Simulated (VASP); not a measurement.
# Sr (Fm-3m) in VASP: further runs

The runs below take Sr through single point, with PBE0.

Program: VASP 6.6.1. These are calculated values, not measurements. Logs are shortened: lines on timing, memory, paths and dates and some standing lists are left out, and cuts for length are marked.

## 1. The cell of the first run

It takes space group Fm-3m (No. 225, cubic). Conventional cell: a = 6.165 Å, b = 6.165 Å, c = 6.165 Å, α = 90.00°, β = 90.00°, γ = 90.00°. Within 5.7 Å of Sr (site symmetry m-3m) lie 12 Sr at 4.36 Å.

## 2. Single point, PBE0

Input file POSCAR:

```
Sr
1.0
    0.0000000000      3.0823855122      3.0823855122
    3.0823855122      0.0000000000      3.0823855122
    3.0823855122      3.0823855122      0.0000000000
Sr
1
Direct
    0.0000000000      0.0000000000      0.0000000000
```

Input file INCAR.step1:

```
ALGO = Normal ; EDIFF = 1E-5
ENCUT = 520 ; GGA = PE
ISIF = 2 ; ISMEAR = -1
LASPH = T ; LCHARG = F
LREAL = F ; LWAVE = T
NBANDS = 11 ; NELM = 80
PREC = Accurate ; SIGMA = 0.05
```

Input file INCAR.step2:

```
AEXX = 0.25 ; ALGO = Normal
EDIFF = 1E-6 ; ENCUT = 520
GGA = PE ; ISIF = 2
ISMEAR = -1 ; ISTART = 1
LASPH = T ; LCHARG = F
LHFCALC = T ; LREAL = F
LWAVE = F ; NBANDS = 11
NELM = 80 ; PREC = Accurate
PRECFOCK = Normal ; SIGMA = 0.05
```

Input file KPOINTS:

```
k-points
0
Gamma
  4 4 4
```

Potentials or basis: VASP PAW PBE potentials, release 64 (Sr_sv).

Run with:

```sh
$ cat potpaw_PBE.64/Sr_sv/POTCAR > POTCAR
$ cp INCAR.step1 INCAR
$ mpirun -np 1 vasp_std > vasp.out
$ cp INCAR.step2 INCAR
$ mpirun -np 1 vasp_std > vasp.out
```

OUTCAR:

```text
AEXX = 0.25
   EDIFF = 1E-6
   ENCUT = 520
   GGA = PE
   ISIF = 2
   ISMEAR = -1
   ISTART = 1
   LASPH = T
   LHFCALC = T
   LREAL = F
   NELM = 80
   PREC = Accurate
   PRECFOCK = Normal

 ion  position               nearest neighbor table
   1  0.000  0.000  0.000-

  LATTYP: Found a face centered cubic cell.
 ALAT       =     6.1647710244

  Lattice vectors:

 A1 = (   0.0000000000,   3.0823855122,   3.0823855122)
 A2 = (   3.0823855122,   0.0000000000,   3.0823855122)
 A3 = (   3.0823855122,   3.0823855122,   0.0000000000)

Analysis of symmetry for initial positions (statically):
=====================================================================
 Subroutine PRICEL returns:
 Original cell was already a primitive cell.

 Routine SETGRP: Setting up the symmetry group for a
 face centered cubic supercell.

 Subroutine GETGRP returns: Found 48 space group operations
 (whereof 48 operations were pure point group operations)
 out of a pool of 48 trial point group operations.

The static configuration has the point symmetry O_h .

Analysis of symmetry for dynamics (positions and initial velocities):
=====================================================================
 Subroutine PRICEL returns:
 Original cell was already a primitive cell.

 Routine SETGRP: Setting up the symmetry group for a
 face centered cubic supercell.

 Subroutine GETGRP returns: Found 48 space group operations
 (whereof 48 operations were pure point group operations)
 out of a pool of 48 trial point group operations.

The dynamic configuration has the point symmetry O_h .

 Subroutine INISYM returns: Found 48 space group operations
 (whereof 48 operations are pure point group operations),
 and found     1 'primitive' translations

----------------------------------------------------------------------------------------

                                     Primitive cell

  volume of cell :      58.5721

  direct lattice vectors                    reciprocal lattice vectors
     0.000000000  3.082385512  3.082385512    -0.162212026  0.162212026  0.162212026
     3.082385512  0.000000000  3.082385512     0.162212026 -0.162212026  0.162212026
     3.082385512  3.082385512  0.000000000     0.162212026  0.162212026 -0.162212026

  length of vectors
     4.359151396  4.359151396  4.359151396     0.280959471  0.280959471  0.280959471

  position of ions in fractional coordinates (direct lattice)
     0.000000000  0.000000000  0.000000000

  ion indices of the primitive-cell ions
   primitive index   ion index
                 1           1

----------------------------------------------------------------------------------------

 KPOINTS: k-points

Automatic generation of k-mesh.
 Grid dimensions read from file:
 generate k-points for:    4    4    4

 Generating k-lattice:

  Cartesian coordinates                     Fractional coordinates (reciprocal lattice)
    -0.040553007  0.040553007  0.040553007     0.250000000  0.000000000  0.000000000
     0.040553007 -0.040553007  0.040553007     0.000000000  0.250000000  0.000000000
     0.040553007  0.040553007 -0.040553007     0.000000000  0.000000000  0.250000000

  Length of vectors
     0.070239868  0.070239868  0.070239868

  Shift w.r.t. Gamma in fractional coordinates (k-lattice)
     0.000000000  0.000000000  0.000000000

 Subroutine IBZKPT returns following result:
 ===========================================

 Found      8 irreducible k-points:

 Following reciprocal coordinates:
            Coordinates               Weight
  0.000000  0.000000  0.000000      1.000000
  0.250000  0.000000  0.000000      8.000000
  0.500000  0.000000  0.000000      4.000000
  0.250000  0.250000  0.000000      6.000000
  0.500000  0.250000  0.000000     24.000000
 -0.250000  0.250000  0.000000     12.000000
  0.500000  0.500000  0.000000      3.000000
 -0.250000  0.500000  0.250000      6.000000
   k-points           NKPTS =      8   k-points in BZ     NKDIM =     64   number of bands    NBANDS=     11
   number of dos      NEDOS =    301   number of ions     NIONS =      1
   total plane-waves  NPLWV =  32768
   dimension x,y,z NGX =    32 NGY =   32 NGZ =   32
   dimension x,y,z NGXF=    64 NGYF=   64 NGZF=   64
   ions per type =               1
   NGX,Y,Z   is equivalent  to a cutoff of  12.20, 12.20, 12.20 a.u.
   NGXF,Y,Z  is equivalent  to a cutoff of  24.41, 24.41, 24.41 a.u.
 SYSTEM =  unknown system
   PREC   = accura    normal or accurate (medium, high low for compatibility)
   ISTART =      1    job   : 0-new  1-cont  2-samecut
   ICHARG =      0    charge: 1-file 2-atom 10-const
   ISPIN  =      1    spin polarized calculation?
   LNONCOLLINEAR =      F non collinear calculations
   LSORBIT =      F    spin-orbit coupling
   LASPH  =      T    aspherical Exc in radial PAW
   ENCUT  =  520.0 eV  38.22 Ry    6.18 a.u.   8.11  8.11  8.11*2*pi/ulx,y,z
   NELM   =     80;   NELMIN=  2; NELMDL=  0     # of ELM steps
   EDIFF  = 0.1E-05   stopping-criterion for ELM
   LREAL  =      F    real-space projection
   EDIFFG = 0.1E-04   stopping-criterion for IOM
   NSW    =      0    number of steps for IOM
   IBRION =     -1    ionic relax: 0-MD 1-quasi-New 2-CG
   NFREE  =      0    steps in history (QN), initial steepest desc. (CG)
   ISIF   =      2    stress and relaxation
   ISYM   =      3    0-nonsym 1-usesym 2-fastsym
   POTIM  = 0.5000    time-step for ionic-motion
   TEBEG  =    0.0;   TEEND  =   0.0 temperature during run
   PSTRESS=    0.0 pullay stress
   NELECT =      10.0000    total number of electrons
   NUPDOWN=      -1.0000    fix difference up-down
   EMIN   =  10.00;   EMAX   =-10.00  energy-range for DOS
   EFERMI =   0.00;   METHOD = LEGACY
   ISMEAR =    -1;   SIGMA  =   0.05  broadening in eV -4-tet -1-fermi 0-gaus
   EFERMI_NEDOS =   21; number of points for ismear=-14 and -15
   IALGO  =     38    algorithm
   IMIX   =      1    mixing-type and parameters
     AMIX     =   0.40;   BMIX     =  1.00
     AMIX_MAG =   1.60;   BMIX_MAG =  1.00
  volume/ion in A,a.u.               =      58.57       395.26
  Fermi-wavevector in a.u.,A,eV,Ry     =   0.908192  1.716235 11.222269  0.824813
  Thomas-Fermi vector in A             =   2.032090
   LORBIT       =      0    0 simple, 1 ext, 2 COOP (PROOUT), +10 PAW based schemes
   GGA     = PE    functional components
   LHFCALC =     T    Hartree Fock is set to
   PRECFOCK=normal    Normal, Fast or Accurate (Low or Medium for compatibility)
   ENCUT4O =  -1.0   cutoff for four orbital integrals eV
   NKREDX  =     1    reduce k-point grid by
   NKREDY  =     1    reduce k-point grid by
   NKREDZ  =     1    reduce k-point grid by
   AEXX    =    0.2500 exact exchange contribution
   HFSCREEN=    0.0000 screening length (either q_TF or 0.3 A-1)
   HFSCREENC=   0.0000 screening length for correlation (either q_TF or 0.3 A-1)
   ENCUTFOCK=  -1.0 apply spherical cutoff to Coloumb kernel
   IVDW    =     0    specifies the selected vdW correction
   LEPSILON=     F    determine dielectric tensor
   LRPA    =     F    only Hartree local field effects (RPA)
 non-spin polarized calculation
  energy-cutoff  :      520.00
  volume of cell :       58.57
 maximum number of plane-waves:      1604
  NGX = 28; NGY = 28; NGZ = 28

 number of electron      10.0000000 magnetization

 Free energy of the ion-electron system (eV)
  ---------------------------------------------------
  ext. energy  EPLUGINS =         0.00000000
  ---------------------------------------------------
  free energy    TOTEN  =        -1.71165564 eV

  energy without entropy =       -1.70568219  energy(sigma->0) =       -1.70866892

 E-fermi :   1.6553     XC(G=0):  -5.6925

 val. band max:        0.8863812849   @ k =   0.5000   0.0000   0.0000
 cond. band min:       1.6899493549   @ k =  -0.2500   0.5000   0.2500
 fundamental gap:      0.8035680700
 Fermi energy:         1.6552792567

 k-point     1 :       0.0000    0.0000    0.0000
  band No.  band energies     occupation
      1     -38.7880      2.00000
      2     -19.3714      2.00000
      3     -19.3714      2.00000
      4     -19.3714      2.00000
      5      -3.2829      2.00000
      6       4.6375      0.00000
      7       4.6375      0.00000
      8       4.6375      0.00000
      9       6.1238      0.00000
     10       6.1238      0.00000
     11       9.1404      0.00000

 k-point     2 :       0.2500    0.0000    0.0000
  band No.  band energies     occupation
      1     -38.7825      2.00000
      2     -19.4581      2.00000
      3     -19.3827      2.00000
      4     -19.3827      2.00000
      5      -2.2204      2.00000
      6       3.3690      0.00000
      7       4.7732      0.00000
      8       4.7732      0.00000
      9       6.0525      0.00000
     10       6.0525      0.00000
     11       8.7772      0.00000

 k-point     3 :       0.5000    0.0000    0.0000
  band No.  band energies     occupation
      1     -38.7771      2.00000
      2     -19.5408      2.00000
      3     -19.3942      2.00000
      4     -19.3942      2.00000
      5      -0.0458      2.00000
      6       0.8864      2.00000
      7       4.4504      0.00000
      8       4.4504      0.00000
      9       7.1738      0.00000
     10       7.1738      0.00000
     11       7.7099      0.00000

 k-point     4 :       0.2500    0.2500    0.0000
  band No.  band energies     occupation
      1     -38.7807      2.00000
      2     -19.4547      2.00000
      3     -19.4015      2.00000
      4     -19.4015      2.00000
      5      -1.8801      2.00000
      6       3.3546      0.00000
      7       4.2982      0.00000
      8       5.2433      0.00000
      9       5.2433      0.00000
     10       6.5974      0.00000
     11      10.5441      0.00000

 k-point     5 :       0.5000    0.2500    0.0000
  band No.  band energies     occupation
      1     -38.7753      2.00000
      2     -19.5107      2.00000
      3     -19.4374      2.00000
      4     -19.4129      2.00000
      5       0.1500      2.00000
      6       2.2135      0.00003
      7       3.3385      0.00000
      8       5.2032      0.00000
      9       6.2795      0.00000
     10       7.2673      0.00000
     11       7.5477      0.00000

 k-point     6 :      -0.2500    0.2500    0.0000
  band No.  band energies     occupation
      1     -38.7771      2.00000
      2     -19.4936      2.00000
      3     -19.4407      2.00000
      4     -19.3942      2.00000
      5      -0.6156      2.00000
      6       2.8671      0.00000
      7       3.2917      0.00000
      8       5.0520      0.00000
      9       5.9100      0.00000
     10       7.3245      0.00000
     11       8.0181      0.00000

 k-point     7 :       0.5000    0.5000    0.0000
  band No.  band energies     occupation
      1     -38.7736      2.00000
      2     -19.5268      2.00000
      3     -19.4316      2.00000
      4     -19.4316      2.00000
      5       0.5019      2.00000
      6       2.5568      0.00000
      7       2.6494      0.00000
      8       7.1753      0.00000
      9       7.1814      0.00000
     10       7.4434      0.00000
     11       7.4826      0.00000

 k-point     8 :      -0.2500    0.5000    0.2500
  band No.  band energies     occupation
      1     -38.7736      2.00000
      2     -19.4796      2.00000
      3     -19.4796      2.00000
      4     -19.4347      2.00000
      5       1.6899      0.66655
      6       2.5433      0.00000
      7       2.5433      0.00000
      8       4.1695      0.00000
      9       7.4637      0.00000
     10       7.4881      0.00000
     11       7.5861      0.00000

------------------------ aborting loop because EDIFF is reached ----------------------------------------

  FORCE on cell =-STRESS in cart. coord.  units (eV):
  Direction    XX          YY          ZZ          XY          YZ          ZX
  --------------------------------------------------------------------------------------
  -------------------------------------------------------------------------------------
  Total       -0.0751508     -0.0751508     -0.0751508     -0.0000000     -0.0000000      0.0000000
  in kB       -2.0556692     -2.0556692     -2.0556692     -0.0000000     -0.0000000      0.0000000
  external PRESSURE =      -2.0556692 kB  Pullay stress =       0.0000000 kB

 VOLUME and BASIS-vectors are now :
 -----------------------------------------------------------------------------
  energy-cutoff  :      520.00
  volume of cell :       58.57
      direct lattice vectors                 reciprocal lattice vectors
     0.000000000  3.082385512  3.082385512    -0.162212026  0.162212026  0.162212026
     3.082385512  0.000000000  3.082385512     0.162212026 -0.162212026  0.162212026
     3.082385512  3.082385512  0.000000000     0.162212026  0.162212026 -0.162212026

 POSITION                                       TOTAL-FORCE (eV/Angst)
 -----------------------------------------------------------------------------------
      0.00000      0.00000      0.00000        -0.000000      0.000000     -0.000000
 -----------------------------------------------------------------------------------
    total drift:                                0.000001      0.000001      0.000001

  FREE ENERGIE OF THE ION-ELECTRON SYSTEM (eV)
  ---------------------------------------------------
  free  energy   TOTEN  =        -1.7116556420 eV

  energy  without entropy=       -1.7056821929  energy(sigma->0) =       -1.70866892
```

Wall time 3.9 min (1 thread of Intel Xeon Platinum 8488C (Sapphire Rapids), shared host); peak memory 0.18 GiB.

Results:

- Free energy: -1.7117 eV
- Pressure: -0.2 GPa
- Band gap on the k mesh: zero (bands 5 and 6 overlap by 0.80 eV)

Caveat: the k points lie up to 0.44 Å⁻¹ apart, too coarse for converged energies and pressures of a metal; the PAW data sets were made with another functional, which shifts forces and pressure a little.

## 3. Single point, PBE0

This run uses another cell than the first one, of 59.70 Å³/atom.

Input file POSCAR:

```
Sr
1.0
    0.0000000000      3.1020190703      3.1020190703
    3.1020190703      0.0000000000      3.1020190703
    3.1020190703      3.1020190703      0.0000000000
Sr
1
Direct
    0.0000000000      0.0000000000      0.0000000000
```

Input file INCAR.step1:

```
SYSTEM = Sr
PREC     = Accurate       ! precision mode
ENCUT    = 520            ! plane-wave cutoff, eV
EDIFF    = 1E-5           ! SCF threshold, eV
ISMEAR   = -1             ! smearing method
SIGMA    = 0.05           ! smearing width, eV
LREAL    = .False.        ! projectors in reciprocal space
LASPH    = .True.         ! aspherical terms in the spheres
NELM     = 60             ! most SCF steps
ALGO     = Normal         ! electronic algorithm
ISIF     = 2              ! what is computed and relaxed
LWAVE    = .True.         ! write WAVECAR
LCHARG   = .False.        ! write CHGCAR
GGA      = PE             ! functional
NBANDS   = 11             ! bands
```

Input file INCAR.step2:

```
SYSTEM = Sr
PREC     = Accurate       ! precision mode
ENCUT    = 520            ! plane-wave cutoff, eV
EDIFF    = 1E-7           ! SCF threshold, eV
ISMEAR   = -1             ! smearing method
SIGMA    = 0.05           ! smearing width, eV
LREAL    = .False.        ! projectors in reciprocal space
LASPH    = .True.         ! aspherical terms in the spheres
NELM     = 60             ! most SCF steps
ALGO     = Normal         ! electronic algorithm
ISIF     = 2              ! what is computed and relaxed
LWAVE    = .False.        ! write WAVECAR
LCHARG   = .False.        ! write CHGCAR
GGA      = PE             ! functional
LHFCALC  = .True.         ! exact exchange
AEXX     = 0.25           ! exact-exchange fraction
PRECFOCK = Normal       
ISTART   = 1            
NBANDS   = 11             ! bands
```

Input file KPOINTS:

```
Automatic mesh
0
Gamma
  4 4 4
  0 0 0
```

Potentials or basis: VASP PAW PBE potentials, release 64 (Sr_sv).

Run with:

```sh
$ cat potpaw_PBE.64/Sr_sv/POTCAR > POTCAR
$ cp INCAR.step1 INCAR
$ mpirun -np 1 vasp_std > vasp.out
$ cp INCAR.step2 INCAR
$ mpirun -np 1 vasp_std > vasp.out
```

It took 3.9 min on 1 thread of Intel Xeon Platinum 8488C (Sapphire Rapids), shared host; peak memory 0.2 GiB.

Results (log left out):

```yaml
Free_energy: -1.7095 eV
Pressure: -0.4 GPa
Band_gap_on_the_k_mesh: zero (bands 5 and 6 overlap by 0.83 eV)
```

Levels at points of the mesh, in eV from the Fermi level:
| k point | band 2 | band 3 | band 4 | band 5 | band 6 | band 7 | band 8 | band 9 |
| --- | --- | --- | --- | --- | --- | --- | --- | --- |
| (0.00, 0.00, 0.00) | -21.08 | -21.08 | -21.08 | -4.92 | 2.94 | 2.94 | 2.94 | 4.40 |
| (0.50, 0.00, 0.00) | -21.24 | -21.10 | -21.10 | -1.71 | -0.80 | 2.76 | 2.76 | 5.43 |
| (0.50, 0.50, 0.00) | -21.23 | -21.14 | -21.14 | -1.14 | 0.90 | 0.94 | 5.42 | 5.44 |

Caveat: the k points lie up to 0.44 Å⁻¹ apart, too coarse for converged energies and pressures of a metal; the PAW data sets were made with another functional, which shifts forces and pressure a little.

The gap in the log of VASP goes by the Fermi energy; the results here count the filled bands.